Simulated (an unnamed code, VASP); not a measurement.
**One calculation of CoSi, two programs**

The input POSCAR:

```
CoSi
1.0
    4.4380000000      0.0000000000      0.0000000000
    0.0000000000      4.4380000000      0.0000000000
    0.0000000000      0.0000000000      4.4380000000
Co Si
4 4
Direct
    0.1400000000      0.1400000000      0.1400000000
    0.3600000000      0.8600000000      0.6400000000
    0.6400000000      0.3600000000      0.8600000000
    0.8600000000      0.6400000000      0.3600000000
    0.8430000000      0.8430000000      0.8430000000
    0.6570000000      0.1570000000      0.3430000000
    0.3430000000      0.6570000000      0.1570000000
    0.1570000000      0.3430000000      0.6570000000
```

Contents of INCAR.step1:

```
SYSTEM = CoSi
ALGO     = Normal         ! electronic algorithm
EDIFF    = 1E-5           ! SCF threshold, eV
ENCUT    = 660            ! plane-wave cutoff, eV
GGA      = PE             ! functional
GGA_COMPAT= .False.      
ISMEAR   = -1             ! smearing method
LASPH    = .True.         ! aspherical terms in the spheres
LCHARG   = .False.        ! write CHGCAR
LREAL    = .False.        ! projectors in reciprocal space
LWAVE    = .True.         ! write WAVECAR
NBANDS   = 36             ! bands
NELM     = 120            ! most SCF steps
PREC     = Accurate       ! precision mode
SIGMA    = 0.05           ! smearing width, eV
```

The input INCAR.step2:

```
SYSTEM = CoSi
ALGO     = Normal         ! electronic algorithm
EDIFF    = 1E-6           ! SCF threshold, eV
ENCUT    = 660            ! plane-wave cutoff, eV
GGA_COMPAT= .False.      
ISIF     = 2              ! what is computed and relaxed
ISMEAR   = -1             ! smearing method
ISTART   = 1            
LASPH    = .True.         ! aspherical terms in the spheres
LCHARG   = .False.        ! write CHGCAR
LMIXTAU  = .True.       
LREAL    = .False.        ! projectors in reciprocal space
LWAVE    = .False.        ! write WAVECAR
METAGGA  = R2SCAN         ! meta-GGA
NBANDS   = 36             ! bands
NELM     = 120            ! most SCF steps
PREC     = Accurate       ! precision mode
SIGMA    = 0.05           ! smearing width, eV
```

KPOINTS

```
k-points
0
Gamma
  7 7 7
  0 0 0
```

Input for the unnamed code:

```yaml
crystal:
  lattice:
    - [4.438, 0.0, 0.0]
    - [0.0, 4.438, 0.0]
    - [0.0, 0.0, 4.438]
  atoms:
    - { symbol: Co, position: [0.14, 0.14, 0.14] }
    - { symbol: Co, position: [0.36, 0.86, 0.64] }
    - { symbol: Co, position: [0.64, 0.36, 0.86] }
    - { symbol: Co, position: [0.86, 0.64, 0.36] }
    - { symbol: Si, position: [0.843, 0.843, 0.843] }
    - { symbol: Si, position: [0.657, 0.157, 0.343] }
    - { symbol: Si, position: [0.343, 0.657, 0.157] }
    - { symbol: Si, position: [0.157, 0.343, 0.657] }
  symmetry: { tolerance: 0.0003 }
hamiltonian:
  xc: r2scan
  pseudopotentials: { kind: paw, paw: { folder: soft_1 } }
basis:
  ecutwfc: 500
magnetization:
  spin_polarized: false
scf:
  occupations: { method: fermi_dirac, width: 0.05 }
kpoints:
  mp_grid: { grid: [7, 7, 7], shift: [0, 0, 0] }
output:
  forces: true
  stress: true
  eigenvalues: true
```

Alike in both runs: task single point; functional r2SCAN; k mesh 7 × 7 × 7; occupations fermi-dirac, width 0.05 eV; no spin polarisation.

|  | VASP | unnamed code |
| --- | --- | --- |
| version | VASP 6.6.1 | unnamed code |
| potentials or method | VASP PAW PBE potentials, release 64 (Co, Si) | PAW plane waves |
| plane-wave cutoff (eV) | 660 | 500 |
| valence electrons in the cell | 52 | 84 |

|  | VASP | unnamed code | unnamed code less VASP |
| --- | --- | --- | --- |
| pressure (GPa) | -7.6 | -7.7 | -0.08 |
| rms of the force components (eV/Å) | 0.099 | 0.094 | -0.0055 |

VASP's potentials were made for PBE, not for r2SCAN. Atom by atom the forces differ by 0.006 eV/Å (rms over components). The functional is the same, so the differences come from potentials, cutoffs and numerics. VASP's potentials hold 52 valence electrons a cell and the unnamed code's 84, so a difference there can come from the potentials and not from the codes.

Cost of the runs:

- unnamed code: 5.8 s of wall time on 2 threads of an AMD EPYC 9R45 (Zen 5), started by `dft run input.yaml --threads 2 --pin off --max-ram 5632MiB --backend cpu --events-out ev --progress --plain --runs-dir out`.

Each run was timed once on a host shared with other jobs, which can slow it. A time includes anything else that the run computed. The unnamed code was a development build. These times show the scale of the cost.
